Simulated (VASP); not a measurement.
Runs of VASP 6.6.1 on F. The structure is that of space group Fd-3m (No. 227), or close to it. The cells are those of the table. 

```csv
cell,gap on the mesh (eV),pressure (GPa)
"a = 3.472 Å, angles 60.0°, 2 atoms",none,-1.2
"a = 3.402 Å, angles 60.0°, 2 atoms",none,1.2
"a = 3.426 Å, angles 60.0°, 2 atoms",none,0.3
"a = 3.449 Å, angles 60.0°, 2 atoms",none,(a)
```

Alike in all rows: task single point; level PBE; potentials or basis VASP PAW PBE potentials, release 64 (F); no spin polarisation; k mesh 38 × 38 × 38; cutoff (eV) 520; smearing fermi-dirac 0.0612256 eV.

Problem. Fill in the values left out.

Solution. (a) -0.5.

Caveats: the nearest neighbours stand farther apart than a usual bond.

A gap of «none» marks levels without a gap at the run's occupations.

Timing: 4 timed runs behind this (PBE single point; inputs of 2 atoms) took 2.8 to 3.9 min of wall time each, on one MPI rank of Intel Xeon 6975P-C (Granite Rapids). The hosts were shared, so the times are rough.
